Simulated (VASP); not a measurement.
# MgS (Fm-3m) in VASP: single point with PBE

Aim: the single point of MgS with PBE.

Everything below comes from runs of VASP 6.6.1. Logs are shortened: lines on timing, memory, paths and dates and some standing lists are left out, and cuts for length are marked.

## 1. The cell of the first run

The structure is cubic, space group Fm-3m (No. 225). The conventional cell has a = 5.203 Å, b = 5.203 Å, c = 5.203 Å, α = 90.00°, β = 90.00°, γ = 90.00°. Mg (site symmetry m-3m) has 6 S at 2.60 Å within 3.4 Å. S (site symmetry m-3m) has 6 Mg at 2.60 Å within 3.4 Å.

## 2. Single point, PBE

Contents of INCAR:

```
PREC = Accurate
ENCUT = 600
EDIFF = 1E-6
ISMEAR = 1
SIGMA = 0.15
LREAL = F
LASPH = T
NELM = 120
ALGO = Normal
ISIF = 2
LWAVE = F
LCHARG = T
GGA = PE
LELF = T
LVHAR = T
NBANDS = 16
GGA_COMPAT = F
```

Contents of KPOINTS:

```
regular mesh
0
Gamma
  5 5 5
```

Contents of POSCAR:

```
MgS
1.0
    0.0000000000      2.6016500000      2.6016500000
    2.6016500000      0.0000000000      2.6016500000
    5.2033000000      5.2033000000      0.0000000000
Mg S
2 2
Direct
    0.0000000000      0.0000000000      0.0000000000
    0.0000000000      0.0000000000      0.5000000000
    0.5000000000      0.5000000000      0.2500000000
    0.5000000000      0.5000000000      0.7500000000
```

Potentials or basis: VASP PAW PBE potentials, release 64 (Mg, S).

On the command line:

```
$ cat potpaw_PBE.64/Mg/POTCAR potpaw_PBE.64/S/POTCAR > POTCAR
$ mpirun -np 1 vasp_std > vasp.out
```

OUTCAR:

```text
PREC = Accurate
   ENCUT = 600
   EDIFF = 1E-6
   ISMEAR = 1
   LREAL = F
   LASPH = T
   NELM = 120
   ISIF = 2
   GGA = PE

 ion  position               nearest neighbor table
   1  0.000  0.000  0.000-   4 2.60   3 2.60   4 2.60   3 2.60   4 2.60   3 2.60
   2  0.000  0.000  0.500-   3 2.60   3 2.60   4 2.60   3 2.60   4 2.60   4 2.60
   3  0.500  0.500  0.250-   1 2.60   1 2.60   2 2.60   1 2.60   2 2.60   2 2.60
   4  0.500  0.500  0.750-   2 2.60   1 2.60   2 2.60   1 2.60   2 2.60   1 2.60

  LATTYP: Found a trigonal (rhomboedric) cell.
 ALAT       =     6.3727149893
 COS(alpha) =     0.8333333333

  Lattice vectors:

 A1 = (   5.2033000000,   2.6016500000,  -2.6016500000)
 A2 = (   2.6016500000,   2.6016500000,  -5.2033000000)
 A3 = (   2.6016500000,   5.2033000000,  -2.6016500000)

Analysis of symmetry for initial positions (statically):
=====================================================================
 Subroutine PRICEL returns following result:

  LATTYP: Found a face centered cubic cell.
 ALAT       =     5.2033000000

  Lattice vectors:

 A1 = (   0.0000000000,   2.6016500000,   2.6016500000)
 A2 = (   2.6016500000,   0.0000000000,   2.6016500000)
 A3 = (   2.6016500000,   2.6016500000,   0.0000000000)

   2 primitive cells build up your supercell.

 Routine SETGRP: Setting up the symmetry group for a
 trigonal (rhombohedral) supercell.

 Subroutine GETGRP returns: Found 12 space group operations
 (whereof 12 operations were pure point group operations)
 out of a pool of 12 trial point group operations.

The static configuration has the point symmetry D_3d.

Analysis of symmetry for dynamics (positions and initial velocities):
=====================================================================
 Subroutine PRICEL returns following result:

  LATTYP: Found a face centered cubic cell.
 ALAT       =     5.2033000000

  Lattice vectors:

 A1 = (   0.0000000000,   2.6016500000,   2.6016500000)
 A2 = (   2.6016500000,   0.0000000000,   2.6016500000)
 A3 = (   2.6016500000,   2.6016500000,   0.0000000000)

   2 primitive cells build up your supercell.

 Routine SETGRP: Setting up the symmetry group for a
[... 95 lines left out ...]
   LNONCOLLINEAR =      F non collinear calculations
   LSORBIT =      F    spin-orbit coupling
   LASPH  =      T    aspherical Exc in radial PAW
   ENCUT  =  600.0 eV  44.10 Ry    6.64 a.u.   7.35  7.35 14.70*2*pi/ulx,y,z
   NELM   =    120;   NELMIN=  2; NELMDL= -5     # of ELM steps
   EDIFF  = 0.1E-05   stopping-criterion for ELM
   LREAL  =      F    real-space projection
   EDIFFG = 0.1E-04   stopping-criterion for IOM
   NSW    =      0    number of steps for IOM
   IBRION =     -1    ionic relax: 0-MD 1-quasi-New 2-CG
   NFREE  =      0    steps in history (QN), initial steepest desc. (CG)
   ISIF   =      2    stress and relaxation
   ISYM   =      2    0-nonsym 1-usesym 2-fastsym
   POTIM  = 0.5000    time-step for ionic-motion
   TEBEG  =    0.0;   TEEND  =   0.0 temperature during run
   PSTRESS=    0.0 pullay stress
   NELECT =      16.0000    total number of electrons
   NUPDOWN=      -1.0000    fix difference up-down
   EMIN   =  10.00;   EMAX   =-10.00  energy-range for DOS
   EFERMI =   0.00;   METHOD = LEGACY
   ISMEAR =     1;   SIGMA  =   0.15  broadening in eV -4-tet -1-fermi 0-gaus
   EFERMI_NEDOS =   21; number of points for ismear=-14 and -15
   IALGO  =     38    algorithm
   IMIX   =      4    mixing-type and parameters
     AMIX     =   0.40;   BMIX     =  1.00
     AMIX_MAG =   1.60;   BMIX_MAG =  1.00
  volume/ion in A,a.u.               =      17.61       118.83
  Fermi-wavevector in a.u.,A,eV,Ry     =   0.998878  1.887606 13.575323  0.997758
  Thomas-Fermi vector in A             =   2.131131
   LORBIT       =      0    0 simple, 1 ext, 2 COOP (PROOUT), +10 PAW based schemes
   GGA     = PE    functional components
   LHFCALC =     F    Hartree Fock is set to
   AEXX    =    0.0000 exact exchange contribution
   IVDW    =     0    specifies the selected vdW correction
   LEPSILON=     F    determine dielectric tensor
   LRPA    =     F    only Hartree local field effects (RPA)
 non-spin polarized calculation
 Methfessel and Paxton  Order N= 1 SIGMA  =   0.15
  energy-cutoff  :      600.00
  volume of cell :       70.44
 maximum number of plane-waves:      2381
 NGX is ok and might be reduce to    30

 number of electron      15.9999998 magnetization

 Free energy of the ion-electron system (eV)
  ---------------------------------------------------
  ext. energy  EPLUGINS =         0.00000000
  ---------------------------------------------------
  free energy    TOTEN  =       -16.99321743 eV

  energy without entropy =      -16.99435923  energy(sigma->0) =      -16.99359803

 E-fermi :   3.8161     XC(G=0):  -9.6872

 val. band max:        3.7290791041   @ k =   0.0000   0.0000   0.0000
 cond. band min:       6.9097628089   @ k =   0.4000   0.0000   0.0000
 fundamental gap:      3.1806837048
 Fermi energy:         3.8161483722

 k-point     1 :       0.0000    0.0000    0.0000
  band No.  band energies     occupation
      1      -8.9379      2.00000
      2      -7.6319      2.00000
      3      -1.1017      2.00000
      4       3.1397      2.00000
      5       3.1397      2.00000
      6       3.7285      1.82558
[... 338 lines left out ...]
      3      -0.1402      2.00000
      4       0.0600      2.00000
      5       0.7364      2.00000
      6       2.2864      2.00000
[... 8 lines left out ...]
     15      12.7772      0.00000
     16      13.1073      0.00000

------------------------ aborting loop because EDIFF is reached ----------------------------------------

  FORCE on cell =-STRESS in cart. coord.  units (eV):
  Direction    XX          YY          ZZ          XY          YZ          ZX
  --------------------------------------------------------------------------------------
  -------------------------------------------------------------------------------------
  Total        0.4078405      0.4078405      0.4078405     -0.0256415      0.0256415      0.0256415
  in kB        9.2767173      9.2767173      9.2767173     -0.5832393      0.5832393      0.5832393
  external PRESSURE =       9.2767173 kB  Pullay stress =       0.0000000 kB

 VOLUME and BASIS-vectors are now :
 -----------------------------------------------------------------------------
  energy-cutoff  :      600.00
  volume of cell :       70.44
      direct lattice vectors                 reciprocal lattice vectors
     0.000000000  2.601650000  2.601650000    -0.192185728  0.192185728  0.192185728
     2.601650000  0.000000000  2.601650000     0.192185728 -0.192185728  0.192185728
     5.203300000  5.203300000  0.000000000     0.096092864  0.096092864 -0.096092864

 POSITION                                       TOTAL-FORCE (eV/Angst)
 -----------------------------------------------------------------------------------
      0.00000      0.00000      0.00000         0.000000     -0.000000     -0.000000
      2.60165      2.60165      0.00000         0.000000      0.000000     -0.000000
      2.60165      2.60165      2.60165         0.000000      0.000000      0.000000
      5.20330      5.20330      2.60165        -0.000000     -0.000000      0.000000
 -----------------------------------------------------------------------------------
    total drift:                                0.000000      0.000000      0.000000

  FREE ENERGIE OF THE ION-ELECTRON SYSTEM (eV)
  ---------------------------------------------------
  free  energy   TOTEN  =       -16.9932174313 eV

  energy  without entropy=      -16.9943592317  energy(sigma->0) =      -16.99359803
```

OSZICAR:

```text
N       E                     dE             d eps       ncg     rms          rms(c)
DAV:   1     0.649410587751E+02    0.64941E+02   -0.67396E+03   616   0.924E+02
DAV:   2    -0.125150295970E+02   -0.77456E+02   -0.70733E+02   920   0.151E+02
DAV:   3    -0.177588033299E+02   -0.52438E+01   -0.52232E+01   840   0.412E+01
DAV:   4    -0.178085060906E+02   -0.49703E-01   -0.49694E-01   720   0.497E+00
DAV:   5    -0.178092402401E+02   -0.73415E-03   -0.73413E-03   848   0.604E-01    0.624E+00
DAV:   6    -0.170734541172E+02    0.73579E+00   -0.99313E-01   672   0.482E+00    0.469E+00
DAV:   7    -0.169933923706E+02    0.80062E-01   -0.35743E-01   760   0.293E+00    0.310E+00
DAV:   8    -0.169942772508E+02   -0.88488E-03   -0.33983E-02   784   0.115E+00    0.179E+00
DAV:   9    -0.169931678299E+02    0.11094E-02   -0.30656E-03   680   0.390E-01    0.254E-01
DAV:  10    -0.169932256867E+02   -0.57857E-04   -0.47063E-04   816   0.107E-01    0.389E-02
DAV:  11    -0.169932178204E+02    0.78662E-05   -0.41669E-05   736   0.342E-02    0.359E-02
DAV:  12    -0.169932174313E+02    0.38920E-06   -0.27281E-06   768   0.904E-03
   1 F= -.16993217E+02 E0= -.16993598E+02  d E =0.114180E-02
```

It took 20 s on 1 thread of Intel Xeon 8481C, shared host; peak memory 0.23 GiB.

What came out:

| Property | Result |
| --- | --- |
| Free energy | -16.9932 eV |
| Pressure | 0.9 GPa |
| Band gap on the k mesh | 3.18 eV |

Caveat: an odd mesh through Γ misses points on the zone boundary, where band edges can lie. Expect the measured gap to be larger: semilocal functionals such as PBE lack the derivative discontinuity.
